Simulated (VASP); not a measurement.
# La (I4_1/amd) in VASP: further runs

The runs below take La through single point, with PBE.

Everything below comes from runs of VASP 6.6.1. Logs are shortened: lines on timing, memory, paths and dates and some standing lists are left out, and cuts for length are marked.

### Step 1. The cell of the first run

Symmetry: I4_1/amd, No. 141, tetragonal system. Conventional cell: a = 5.115 Å, b = 5.115 Å, c = 2.923 Å, α = 90.00°, β = 90.00°, γ = 90.00°. Within 3.5 Å of La (site symmetry -4m2) lie 10 La at 2.66 to 3.37 Å.

### Step 2. Single point, PBE

Input file INCAR:

```
ALGO = Normal
EDIFF = 1E-7
ENCUT = 520
GGA = PE
ISIF = 2
ISMEAR = -1
LASPH = T
LCHARG = T
LELF = T
LREAL = F
LVHAR = T
LWAVE = F
NBANDS = 18
NELM = 80
PREC = Accurate
SIGMA = 0.05
```

Input file KPOINTS:

```
k-points
0
Gamma
  15 15 15
```

Input file POSCAR:

```
La
1.0
   -2.5577196960      2.5577196960      1.4614678724
    2.5577196960     -2.5577196960      1.4614678724
    2.5577196960      2.5577196960     -1.4614678724
La
2
Direct
   -0.3750000000     -0.1250000000     -0.2500000000
    0.3750000000      0.1250000000      0.2500000000
```

Potentials or basis: VASP PAW PBE potentials, release 64 (La).

Command:

```bash
> cat potpaw_PBE.64/La/POTCAR > POTCAR
> mpirun -np 1 vasp_std > vasp.out
```

OUTCAR:

```text
EDIFF = 1E-7
   ENCUT = 520
   GGA = PE
   ISIF = 2
   ISMEAR = -1
   LASPH = T
   LREAL = F
   NELM = 80
   PREC = Accurate

 ion  position               nearest neighbor table
   1  0.625  0.875  0.750-   2 2.66   2 2.66   2 2.66   2 2.66   2 3.37   2 3.37   2 3.37   2 3.37

   2  0.375  0.125  0.250-   1 2.66   1 2.66   1 2.66   1 2.66   1 3.37   1 3.37   1 3.37   1 3.37

  LATTYP: Found a body centered tetragonal cell.
 ALAT       =     5.1154393920
 C/A-ratio  =     0.5713948541

  Lattice vectors:

 A1 = (  -2.5577196960,   2.5577196960,   1.4614678724)
 A2 = (   2.5577196960,  -2.5577196960,   1.4614678724)
 A3 = (   2.5577196960,   2.5577196960,  -1.4614678724)

Analysis of symmetry for initial positions (statically):
=====================================================================
 Subroutine PRICEL returns:
 Original cell was already a primitive cell.

 Routine SETGRP: Setting up the symmetry group for a
 body centered tetragonal supercell.

 Subroutine GETGRP returns: Found 16 space group operations
 (whereof  4 operations were pure point group operations)
 out of a pool of 16 trial point group operations.

The static configuration has the point symmetry C_2h.
 The point group associated with its full space group is D_4h.

Analysis of symmetry for dynamics (positions and initial velocities):
=====================================================================
 Subroutine PRICEL returns:
 Original cell was already a primitive cell.

 Routine SETGRP: Setting up the symmetry group for a
 body centered tetragonal supercell.

 Subroutine GETGRP returns: Found 16 space group operations
 (whereof  4 operations were pure point group operations)
 out of a pool of 16 trial point group operations.

The dynamic configuration has the point symmetry C_2h.
 The point group associated with its full space group is D_4h.

 Subroutine INISYM returns: Found 16 space group operations
 (whereof  4 operations are pure point group operations),
 and found     1 'primitive' translations

----------------------------------------------------------------------------------------

                                     Primitive cell

  volume of cell :      38.2433

  direct lattice vectors                    reciprocal lattice vectors
[... 81 lines left out ...]
   ISPIN  =      1    spin polarized calculation?
   LNONCOLLINEAR =      F non collinear calculations
   LSORBIT =      F    spin-orbit coupling
   LASPH  =      T    aspherical Exc in radial PAW
   ENCUT  =  520.0 eV  38.22 Ry    6.18 a.u.   7.25  7.25  7.25*2*pi/ulx,y,z
   NELM   =     80;   NELMIN=  2; NELMDL= -5     # of ELM steps
   EDIFF  = 0.1E-06   stopping-criterion for ELM
   LREAL  =      F    real-space projection
   EDIFFG = 0.1E-05   stopping-criterion for IOM
   NSW    =      0    number of steps for IOM
   IBRION =     -1    ionic relax: 0-MD 1-quasi-New 2-CG
   NFREE  =      0    steps in history (QN), initial steepest desc. (CG)
   ISIF   =      2    stress and relaxation
   ISYM   =      2    0-nonsym 1-usesym 2-fastsym
   POTIM  = 0.5000    time-step for ionic-motion
   TEBEG  =    0.0;   TEEND  =   0.0 temperature during run
   PSTRESS=    0.0 pullay stress
   NELECT =      22.0000    total number of electrons
   NUPDOWN=      -1.0000    fix difference up-down
   EMIN   =  10.00;   EMAX   =-10.00  energy-range for DOS
   EFERMI =   0.00;   METHOD = LEGACY
   ISMEAR =    -1;   SIGMA  =   0.05  broadening in eV -4-tet -1-fermi 0-gaus
   EFERMI_NEDOS =   21; number of points for ismear=-14 and -15
   IALGO  =     38    algorithm
   IMIX   =      4    mixing-type and parameters
     AMIX     =   0.40;   BMIX     =  1.00
     AMIX_MAG =   1.60;   BMIX_MAG =  1.00
  volume/ion in A,a.u.               =      19.12       129.04
  Fermi-wavevector in a.u.,A,eV,Ry     =   1.361541  2.572939 25.222391  1.853793
  Thomas-Fermi vector in A             =   2.488108
   LORBIT       =      0    0 simple, 1 ext, 2 COOP (PROOUT), +10 PAW based schemes
   GGA     = PE    functional components
   LHFCALC =     F    Hartree Fock is set to
   AEXX    =    0.0000 exact exchange contribution
   IVDW    =     0    specifies the selected vdW correction
   LEPSILON=     F    determine dielectric tensor
   LRPA    =     F    only Hartree local field effects (RPA)
 non-spin polarized calculation
  energy-cutoff  :      520.00
  volume of cell :       38.24
 maximum number of plane-waves:      1048
 NGX is ok and might be reduce to    30

 number of electron      22.0000000 magnetization

 Free energy of the ion-electron system (eV)
  ---------------------------------------------------
  ext. energy  EPLUGINS =         0.00000000
  ---------------------------------------------------
  free energy    TOTEN  =        -5.58832911 eV

  energy without entropy =       -5.57294074  energy(sigma->0) =       -5.58063493

 E-fermi :  16.2577     XC(G=0): -12.5730

 val. band max:       16.2549118431   @ k =   0.3333   0.1333   0.0000
 cond. band min:      16.2649447555   @ k =  -0.4667  -0.4667   0.0667
 fundamental gap:      0.0100329124
 Fermi energy:        16.2577147637

 k-point     1 :       0.0000    0.0000    0.0000
  band No.  band energies     occupation
      1     -17.9067      2.00000
      2     -14.1781      2.00000
      3      -2.7813      2.00000
      4      -2.7813      2.00000
      5       2.5090      2.00000
      6       2.6414      2.00000
[... 481 lines left out ...]
      5      -0.9985      2.00000
      6      -0.6812      2.00000
[... 10 lines left out ...]
     17      19.5475      0.00000
     18      19.7988      0.00000

 [... further k-points ...]

------------------------ aborting loop because EDIFF is reached ----------------------------------------

  FORCE on cell =-STRESS in cart. coord.  units (eV):
  Direction    XX          YY          ZZ          XY          YZ          ZX
  --------------------------------------------------------------------------------------
  -------------------------------------------------------------------------------------
  Total       15.4352204     15.4352204     15.5613192      0.0000000     -0.0000000     -0.0000000
  in kB      646.6484733    646.6484733    651.9313013      0.0000000     -0.0000000     -0.0000000
  external PRESSURE =     648.4094160 kB  Pullay stress =       0.0000000 kB

 VOLUME and BASIS-vectors are now :
 -----------------------------------------------------------------------------
  energy-cutoff  :      520.00
  volume of cell :       38.24
      direct lattice vectors                 reciprocal lattice vectors
    -2.557719696  2.557719696  1.461467872     0.000000000  0.195486628  0.342121787
     2.557719696 -2.557719696  1.461467872     0.195486628  0.000000000  0.342121787
     2.557719696  2.557719696 -1.461467872     0.195486628  0.195486628  0.000000000

 POSITION                                       TOTAL-FORCE (eV/Angst)
 -----------------------------------------------------------------------------------
      2.55772      1.27886      1.09610        -0.000000     -0.000000     -0.000000
     -0.00000      1.27886      0.36537         0.000000      0.000000      0.000000
 -----------------------------------------------------------------------------------
    total drift:                                0.000000     -0.000000      0.000000

  FREE ENERGIE OF THE ION-ELECTRON SYSTEM (eV)
  ---------------------------------------------------
  free  energy   TOTEN  =        -5.5883291109 eV

  energy  without entropy=       -5.5729407425  energy(sigma->0) =       -5.58063493
```

It took 2.6 min on 1 thread of Intel Xeon 6975P-C (Granite Rapids), shared host; peak memory 0.33 GiB.

What came out:

```
Free energy            : -5.5883 eV
Pressure               : 64.8 GPa
Band gap on the k mesh : zero (bands 11 and 12 overlap by 2.81 eV)
```

Stress tensor (GPa, compression positive):
```
64.66  0.00  0.00
 0.00 64.66  0.00
 0.00  0.00 65.19
```

Levels at points of the mesh, in eV from the Fermi level:
| k point | band 9 | band 10 | band 11 | band 12 | band 13 | band 14 |
| --- | --- | --- | --- | --- | --- | --- |
| (0.00, 0.00, 0.00) | -5.52 | -1.23 | -1.14 | -0.83 | 0.47 | 1.14 |

Caveat: the cell stands under pressure; spin-orbit coupling is left out, which moves the levels of the heavy elements.

### Step 3. Single point, PBE

Input file INCAR:

```
SYSTEM = La
ALGO     = Normal         ! electronic algorithm
EDIFF    = 1E-7           ! SCF threshold, eV
ENCUT    = 520            ! plane-wave cutoff, eV
GGA      = PE             ! functional
ISIF     = 2              ! what is computed and relaxed
ISMEAR   = -1             ! smearing method
LASPH    = .True.         ! aspherical terms in the spheres
LCHARG   = .True.         ! write CHGCAR
LELF     = .True.         ! ELF
LREAL    = .False.        ! projectors in reciprocal space
LVHAR    = .True.       
LWAVE    = .False.        ! write WAVECAR
NBANDS   = 18             ! bands
NELM     = 80             ! most SCF steps
PREC     = Accurate       ! precision mode
SIGMA    = 0.05           ! smearing width, eV
```

Input file KPOINTS:

```
k-points
0
Gamma
  15 15 15
  0 0 0
```

Input file POSCAR:

```
La
1.0
   -2.5573568575      2.5573568575      1.4611702251
    2.5573568575     -2.5573568575      1.4611702251
    2.5573568575      2.5573568575     -1.4611702251
La
2
Direct
   -0.3750000000     -0.1250000000     -0.2500000000
    0.3750000000      0.1250000000      0.2500000000
```

Potentials or basis: VASP PAW PBE potentials, release 64 (La).

Command:

```bash
> cat potpaw_PBE.64/La/POTCAR > POTCAR
> mpirun -np 1 vasp_std > vasp.out
```

It took 2.2 min on 1 thread of Intel Xeon 6975P-C (Granite Rapids), shared host; peak memory 0.34 GiB.

Results (log left out):

```
Free energy            : -5.5808 eV
Pressure               : 65.0 GPa
Band gap on the k mesh : zero (bands 11 and 12 overlap by 2.81 eV)
```

Stress tensor (GPa, compression positive):
```
64.81  0.00  0.00
 0.00 64.81  0.00
 0.00  0.00 65.32
```

Levels at points of the mesh, in eV from the Fermi level:
```
           k point  band 8  band 9  band 10  band 11  band 12  band 13  band 14  band 15
(0.00, 0.00, 0.00)  -12.91   -5.53    -1.23    -1.14    -0.83     0.47     1.14     1.14
```

Caveat: the cell stands under pressure; spin-orbit coupling is left out, which moves the levels of the heavy elements.
